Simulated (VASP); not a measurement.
AlN:

```
CELL_PARAMETERS angstrom
3.13021 0.00000 0.00000
-1.56510 2.71084 0.00000
0.00000 0.00000 5.01806
ATOMIC_POSITIONS crystal
Al 0.66710 0.33294 0.50002
Al 0.33294 0.66710 0.00002
N 0.66392 0.33604 0.87998
N 0.33604 0.66392 0.37998
```

Base run:

* Program: VASP 6.6.1
* Functional: LDA
* Potentials or basis: VASP PAW LDA potentials, release 64 (Al, N)
* Cutoff: 600 eV
* k mesh: 10 × 10 × 6
* Occupations: fermi-dirac, width 0.01 eV
* Spin: no spin polarisation

Its results: band gap on the k mesh 4.09 eV; pressure -7.7 GPa; largest force 0.221 eV/Å.

The run is repeated on the same cell with these changes: functional from LDA to PBE; potentials or basis from VASP PAW LDA potentials, release 64 (Al, N) to VASP PAW PBE potentials, release 64 (Al, N). What comes out?

Band gap on the k mesh 4.07 eV; pressure -0.3 GPa; largest force 0.228 eV/Å.

Caveats: the cell stands under tension (at least some runs).

A k mesh can miss the band edges.

Wall time of the runs with 4 atoms in the input: LDA single point, 86 s; PBE single point, 95 s. They ran on one MPI rank of Intel Xeon Platinum 8259CL (Skylake/Cascade Lake). Each time covers all that its run computed. The hosts were shared with other jobs, which can slow a run.
